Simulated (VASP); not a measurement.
# Cd2Se3 (I4/mmm) in VASP: single point with PBE

Aim: the single point of Cd2Se3 with PBE.

Program: VASP 6.6.1. These are calculated values, not measurements. Logs are shortened: lines on timing, memory, paths and dates and some standing lists are left out, and cuts for length are marked.

## 1. The cell of the first run

It takes space group I4/mmm (No. 139, tetragonal). Conventional cell: a = 5.387 Å, b = 5.387 Å, c = 10.617 Å, α = 90.00°, β = 90.00°, γ = 90.00°. Cd (site symmetry mmm) has 4 Se at 2.65 to 2.69 Å within 3.5 Å. Within 3.5 Å of Se (site symmetry -4m2) lie 2 Cd at 2.65 Å. Se (site symmetry 4/mmm) has 4 Cd at 2.69 Å within 3.6 Å.

The cell was generated, and may not be a known phase.

## 2. Single point, PBE

The input, INCAR:

```
SYSTEM = Cd2Se3
ALGO = Normal ; EDIFF = 1E-6
ENCUT = 500 ; GGA = PE
GGA_COMPAT = .False. ; ISIF = 2
ISMEAR = 0 ; LASPH = .True.
LCHARG = .False. ; LREAL = .False.
LWAVE = .False. ; NBANDS = 29
NELM = 120 ; PREC = Accurate
SIGMA = 0.2
```

The input, KPOINTS:

```
k-points
0
Gamma
  4 4 4
  0 0 0
```

The input, POSCAR:

```
Cd2Se3
1.0
   -2.6934400289      2.6934400289      5.3084177032
    2.6934400289     -2.6934400289      5.3084177032
    2.6934400289      2.6934400289     -5.3084177032
Cd Se
2 3
Direct
    0.5000000000      0.0000000000      0.5000000000
    0.0000000000      0.5000000000      0.5000000000
    0.7500000000      0.2500000000      0.5000000000
    0.2500000000      0.7500000000      0.5000000000
    0.0000000000      0.0000000000      0.0000000000
```

Potentials or basis: VASP PAW PBE potentials, release 64 (Cd, Se).

Started as:

```bash
> cat potpaw_PBE.64/Cd/POTCAR potpaw_PBE.64/Se/POTCAR > POTCAR
> mpirun -np 1 vasp_std > vasp.out
```

OUTCAR:

```text
SYSTEM = Cd2Se3
   EDIFF = 1E-6
   ENCUT = 500
   GGA = PE
   ISIF = 2
   ISMEAR = 0
   LASPH = .True.
   LREAL = .False.
   NELM = 120
   PREC = Accurate

 ion  position               nearest neighbor table
   1  0.500  0.000  0.500-   3 2.65   4 2.65   5 2.69   5 2.69
   2  0.000  0.500  0.500-   3 2.65   4 2.65   5 2.69   5 2.69
   3  0.750  0.250  0.500-   1 2.65   2 2.65
   4  0.250  0.750  0.500-   1 2.65   2 2.65
   5  0.000  0.000  0.000-   1 2.69   2 2.69   2 2.69   1 2.69

  LATTYP: Found a body centered tetragonal cell.
 ALAT       =     5.3868800578
 C/A-ratio  =     1.9708690917

  Lattice vectors:

 A1 = (  -2.6934400289,   2.6934400289,   5.3084177032)
 A2 = (   2.6934400289,  -2.6934400289,   5.3084177032)
 A3 = (   2.6934400289,   2.6934400289,  -5.3084177032)

Analysis of symmetry for initial positions (statically):
=====================================================================
 Subroutine PRICEL returns:
 Original cell was already a primitive cell.

 Routine SETGRP: Setting up the symmetry group for a
 body centered tetragonal supercell.

 Subroutine GETGRP returns: Found 16 space group operations
 (whereof 16 operations were pure point group operations)
 out of a pool of 16 trial point group operations.

The static configuration has the point symmetry D_4h.

Analysis of symmetry for dynamics (positions and initial velocities):
=====================================================================
 Subroutine PRICEL returns:
 Original cell was already a primitive cell.

 Routine SETGRP: Setting up the symmetry group for a
 body centered tetragonal supercell.

 Subroutine GETGRP returns: Found 16 space group operations
 (whereof 16 operations were pure point group operations)
 out of a pool of 16 trial point group operations.

The dynamic configuration has the point symmetry D_4h.

 Subroutine INISYM returns: Found 16 space group operations
 (whereof 16 operations are pure point group operations),
 and found     1 'primitive' translations

----------------------------------------------------------------------------------------

                                     Primitive cell

  volume of cell :     154.0422

  direct lattice vectors                    reciprocal lattice vectors
    -2.693440029  2.693440029  5.308417703     0.000000000  0.185636210  0.094190026
     2.693440029 -2.693440029  5.308417703     0.185636210  0.000000000  0.094190026
     2.693440029  2.693440029 -5.308417703     0.185636210  0.185636210  0.000000000

  length of vectors
     6.533646523  6.533646523  6.533646523     0.208164751  0.208164751  0.262529246

  position of ions in fractional coordinates (direct lattice)
     0.500000000  0.000000000  0.500000000
     0.000000000  0.500000000  0.500000000
     0.750000000  0.250000000  0.500000000
     0.250000000  0.750000000  0.500000000
     0.000000000  0.000000000  0.000000000

  ion indices of the primitive-cell ions
   primitive index   ion index
                 1           1
                 2           2
                 3           3
                 4           4
                 5           5

----------------------------------------------------------------------------------------

 KPOINTS: k-points

Automatic generation of k-mesh.
 Grid dimensions read from file:
 generate k-points for:    4    4    4

 Generating k-lattice:

  Cartesian coordinates                     Fractional coordinates (reciprocal lattice)
     0.000000000  0.046409053  0.023547506     0.250000000 -0.000000000  0.000000000
     0.046409053  0.000000000  0.023547506    -0.000000000  0.250000000  0.000000000
     0.046409053  0.046409053  0.000000000     0.000000000  0.000000000  0.250000000

  Length of vectors
     0.052041188  0.052041188  0.065632312

  Shift w.r.t. Gamma in fractional coordinates (k-lattice)
     0.000000000  0.000000000  0.000000000

 Subroutine IBZKPT returns following result:
 ===========================================

 Found     13 irreducible k-points:

 Following reciprocal coordinates:
            Coordinates               Weight
  0.000000  0.000000  0.000000      1.000000
  0.250000  0.000000  0.000000      8.000000
  0.500000  0.000000  0.000000      4.000000
  0.250000  0.250000  0.000000      8.000000
  0.500000  0.250000  0.000000     16.000000
 -0.250000  0.250000  0.000000      4.000000
  0.500000  0.500000  0.000000      2.000000
  0.250000  0.250000  0.250000      2.000000
 -0.250000  0.250000  0.250000      4.000000
  0.500000  0.500000  0.250000      4.000000
 -0.250000  0.500000  0.250000      8.000000
 -0.250000 -0.250000  0.250000      2.000000
  0.500000  0.500000  0.500000      1.000000
   k-points           NKPTS =     13   k-points in BZ     NKDIM =     13   number of bands    NBANDS=     29
   number of dos      NEDOS =    301   number of ions     NIONS =      5
   total plane-waves  NPLWV = 110592
   dimension x,y,z NGX =    48 NGY =   48 NGZ =   48
   dimension x,y,z NGXF=    96 NGYF=   96 NGZF=   96
   ions per type =               2   3
   NGX,Y,Z   is equivalent  to a cutoff of  12.21, 12.21, 12.21 a.u.
   NGXF,Y,Z  is equivalent  to a cutoff of  24.43, 24.43, 24.43 a.u.
 SYSTEM =  Cd2Se3
   PREC   = accura    normal or accurate (medium, high low for compatibility)
   ISTART =      0    job   : 0-new  1-cont  2-samecut
   ICHARG =      2    charge: 1-file 2-atom 10-const
   ISPIN  =      1    spin polarized calculation?
   LNONCOLLINEAR =      F non collinear calculations
   LSORBIT =      F    spin-orbit coupling
   LASPH  =      T    aspherical Exc in radial PAW
   ENCUT  =  500.0 eV  36.75 Ry    6.06 a.u.  11.91 11.91 11.91*2*pi/ulx,y,z
   NELM   =    120;   NELMIN=  2; NELMDL= -5     # of ELM steps
   EDIFF  = 0.1E-05   stopping-criterion for ELM
   LREAL  =      F    real-space projection
   EDIFFG = 0.1E-04   stopping-criterion for IOM
   NSW    =      0    number of steps for IOM
   IBRION =     -1    ionic relax: 0-MD 1-quasi-New 2-CG
   NFREE  =      0    steps in history (QN), initial steepest desc. (CG)
   ISIF   =      2    stress and relaxation
   ISYM   =      2    0-nonsym 1-usesym 2-fastsym
   POTIM  = 0.5000    time-step for ionic-motion
   TEBEG  =    0.0;   TEEND  =   0.0 temperature during run
   PSTRESS=    0.0 pullay stress
   NELECT =      42.0000    total number of electrons
   NUPDOWN=      -1.0000    fix difference up-down
   EMIN   =  10.00;   EMAX   =-10.00  energy-range for DOS
   EFERMI =   0.00;   METHOD = LEGACY
   ISMEAR =     0;   SIGMA  =   0.20  broadening in eV -4-tet -1-fermi 0-gaus
   EFERMI_NEDOS =   21; number of points for ismear=-14 and -15
   IALGO  =     38    algorithm
   IMIX   =      4    mixing-type and parameters
     AMIX     =   0.40;   BMIX     =  1.00
     AMIX_MAG =   1.60;   BMIX_MAG =  1.00
  volume/ion in A,a.u.               =      30.81       207.91
  Fermi-wavevector in a.u.,A,eV,Ry     =   1.061560  2.006058 15.332547  1.126910
  Thomas-Fermi vector in A             =   2.196981
   LORBIT       =      0    0 simple, 1 ext, 2 COOP (PROOUT), +10 PAW based schemes
   GGA     = PE    functional components
   LHFCALC =     F    Hartree Fock is set to
   AEXX    =    0.0000 exact exchange contribution
   IVDW    =     0    specifies the selected vdW correction
   LEPSILON=     F    determine dielectric tensor
   LRPA    =     F    only Hartree local field effects (RPA)
 non-spin polarized calculation
 Gauss-broadening in eV      SIGMA  =   0.20
  energy-cutoff  :      500.00
  volume of cell :      154.04
 maximum number of plane-waves:      3936
   NGX = 23   NGY = 23   NGZ = 23

 number of electron      42.0000009 magnetization

 Free energy of the ion-electron system (eV)
  ---------------------------------------------------
  ext. energy  EPLUGINS =         0.00000000
  ---------------------------------------------------
  free energy    TOTEN  =       -10.80450746 eV

  energy without entropy =      -10.67829834  energy(sigma->0) =      -10.74140290

 E-fermi :   0.8294     XC(G=0):  -8.5454

 val. band max:        0.8216473954   @ k =   0.5000   0.2500   0.0000
 cond. band min:       0.8352098094   @ k =   0.5000   0.0000   0.0000
 fundamental gap:      0.0135624140
 Fermi energy:         0.8294007806

 k-point     1 :       0.0000    0.0000    0.0000
  band No.  band energies     occupation
      1     -12.2291      2.00000
      2     -11.3738      2.00000
      3     -10.7447      2.00000
      4      -7.9484      2.00000
      5      -7.8176      2.00000
      6      -7.6674      2.00000
[... 21 lines left out ...]
     28       7.2241      0.00000
     29       7.6038      0.00000

 k-point     2 :       0.2500    0.0000    0.0000
  band No.  band energies     occupation
      1     -12.0682      2.00000
      2     -11.3261      2.00000
      3     -10.8906      2.00000
      4      -7.8690      2.00000
      5      -7.7790      2.00000
      6      -7.7357      2.00000
[... 21 lines left out ...]
     28       7.7756      0.00000
     29       8.3338      0.00000

 k-point     3 :       0.5000    0.0000    0.0000
  band No.  band energies     occupation
      1     -11.8559      2.00000
      2     -11.2168      2.00000
      3     -11.1394      2.00000
      4      -7.9667      2.00000
      5      -7.6855      2.00000
      6      -7.6628      2.00000
[... 21 lines left out ...]
     28       8.1234      0.00000
     29       8.8684      0.00000

 k-point     4 :       0.2500    0.2500    0.0000
  band No.  band energies     occupation
      1     -11.8753      2.00000
      2     -11.2536      2.00000
      3     -11.0791      2.00000
      4      -7.8363      2.00000
      5      -7.7861      2.00000
      6      -7.6844      2.00000
[... 21 lines left out ...]
     28       7.9520      0.00000
     29       8.0688      0.00000

 k-point     5 :       0.5000    0.2500    0.0000
  band No.  band energies     occupation
      1     -11.7222      2.00000
      2     -11.2747      2.00000
      3     -11.0699      2.00000
      4      -8.0226      2.00000
      5      -7.8569      2.00000
      6      -7.7544      2.00000
[... 21 lines left out ...]
     28       7.4294      0.00000
     29       8.4583      0.00000

 k-point     6 :      -0.2500    0.2500    0.0000
  band No.  band energies     occupation
      1     -11.9584      2.00000
      2     -11.3134      2.00000
      3     -10.8819      2.00000
      4      -7.9982      2.00000
      5      -7.7830      2.00000
      6      -7.7774      2.00000
[... 21 lines left out ...]
     28       7.4825      0.00000
     29       7.8295      0.00000

 k-point     7 :       0.5000    0.5000    0.0000
  band No.  band energies     occupation
      1     -11.5352      2.00000
      2     -11.3609      2.00000
      3     -11.0094      2.00000
      4      -8.1054      2.00000
      5      -8.0250      2.00000
      6      -7.8737      2.00000
[... 21 lines left out ...]
     28       6.8042      0.00000
     29       7.9948      0.00000

 k-point     8 :       0.2500    0.2500    0.2500
  band No.  band energies     occupation
      1     -11.5352      2.00000
      2     -11.2002      2.00000
      3     -11.2002      2.00000
      4      -8.0387      2.00000
      5      -8.0387      2.00000
      6      -7.7008      2.00000
[... 21 lines left out ...]
     28       8.1459      0.00000
     29       8.1459      0.00000

 k-point     9 :      -0.2500    0.2500    0.2500
  band No.  band energies     occupation
      1     -11.8688      2.00000
      2     -11.2881      2.00000
      3     -11.0281      2.00000
      4      -8.0319      2.00000
      5      -7.8899      2.00000
      6      -7.6854      2.00000
[... 21 lines left out ...]
     28       6.7201      0.00000
     29       8.4774      0.00000

 k-point    10 :       0.5000    0.5000    0.2500
  band No.  band energies     occupation
      1     -11.8004      2.00000
      2     -11.2437      2.00000
      3     -11.1632      2.00000
      4      -7.9937      2.00000
      5      -7.8221      2.00000
      6      -7.7648      2.00000
[... 21 lines left out ...]
     28       7.9637      0.00000
     29       8.1630      0.00000

 k-point    11 :      -0.2500    0.5000    0.2500
  band No.  band energies     occupation
      1     -11.9429      2.00000
      2     -11.2488      2.00000
      3     -11.1435      2.00000
      4      -7.8952      2.00000
      5      -7.7782      2.00000
      6      -7.7615      2.00000
[... 21 lines left out ...]
     28       7.8377      0.00000
     29       8.1947      0.00000

 k-point    12 :      -0.2500   -0.2500    0.2500
  band No.  band energies     occupation
      1     -12.1276      2.00000
      2     -11.3462      2.00000
      3     -10.9505      2.00000
      4      -7.8171      2.00000
      5      -7.7278      2.00000
      6      -7.6533      2.00000
[... 21 lines left out ...]
     28       6.9552      0.00000
     29       7.8818      0.00000

 k-point    13 :       0.5000    0.5000    0.5000
  band No.  band energies     occupation
      1     -12.0227      2.00000
      2     -11.3045      2.00000
      3     -11.1203      2.00000
      4      -7.9983      2.00000
      5      -7.8167      2.00000
      6      -7.6519      2.00000
[... 21 lines left out ...]
     28       6.9787      0.00000
     29       7.5464      0.00000

------------------------ aborting loop because EDIFF is reached ----------------------------------------

  FORCE on cell =-STRESS in cart. coord.  units (eV):
  Direction    XX          YY          ZZ          XY          YZ          ZX
  --------------------------------------------------------------------------------------
  -------------------------------------------------------------------------------------
  Total        0.2372471      0.2372471      0.8032305      0.0000000      0.0000000     -0.0000000
  in kB        2.4675830      2.4675830      8.3543193      0.0000000      0.0000000     -0.0000000
  external PRESSURE =       4.4298284 kB  Pullay stress =       0.0000000 kB

 VOLUME and BASIS-vectors are now :
 -----------------------------------------------------------------------------
  energy-cutoff  :      500.00
  volume of cell :      154.04
      direct lattice vectors                 reciprocal lattice vectors
    -2.693440029  2.693440029  5.308417703     0.000000000  0.185636210  0.094190026
     2.693440029 -2.693440029  5.308417703     0.185636210  0.000000000  0.094190026
     2.693440029  2.693440029 -5.308417703     0.185636210  0.185636210  0.000000000

 POSITION                                       TOTAL-FORCE (eV/Angst)
 -----------------------------------------------------------------------------------
      0.00000      2.69344      0.00000        -0.000000     -0.000000      0.000000
      2.69344      0.00000      0.00000        -0.000000     -0.000000      0.000000
     -0.00000      2.69344      2.65421        -0.000000      0.000000     -0.000000
      2.69344     -0.00000      2.65421         0.000000      0.000000     -0.000000
      0.00000      0.00000      0.00000        -0.000000     -0.000000      0.000000
 -----------------------------------------------------------------------------------
    total drift:                               -0.000000      0.000000      0.000000

  FREE ENERGIE OF THE ION-ELECTRON SYSTEM (eV)
  ---------------------------------------------------
  free  energy   TOTEN  =       -10.8045074630 eV

  energy  without entropy=      -10.6782983350  energy(sigma->0) =      -10.74140290
```

It took 94 s on 1 thread of Intel Xeon 8481C, shared host; peak memory 0.33 GiB.

What came out:

| Item | Value |
| --- | --- |
| Free energy | -10.8045 eV |
| Pressure | 0.4 GPa |
| Band gap on the k mesh | zero (bands 21 and 22 overlap by 0.53 eV) |

Levels at points of the mesh, in eV from the Fermi level:
| k point | band 19 | band 20 | band 21 | band 22 | band 23 | band 24 |
| --- | --- | --- | --- | --- | --- | --- |
| (0.00, 0.00, 0.00) | -1.57 | -1.10 | -0.34 | 0.01 | 0.01 | 4.54 |
| (0.50, 0.00, 0.00) | -1.04 | -0.74 | -0.55 | 0.01 | 1.30 | 2.98 |
| (0.50, 0.50, 0.00) | -0.21 | 0.21 | 0.39 | 0.48 | 1.08 | 3.59 |
| (0.50, 0.50, 0.50) | -1.09 | -1.09 | 0.20 | 0.20 | 0.24 | 2.80 |

Caveat: semilocal functionals underestimate gaps, and a narrow one can read as zero.
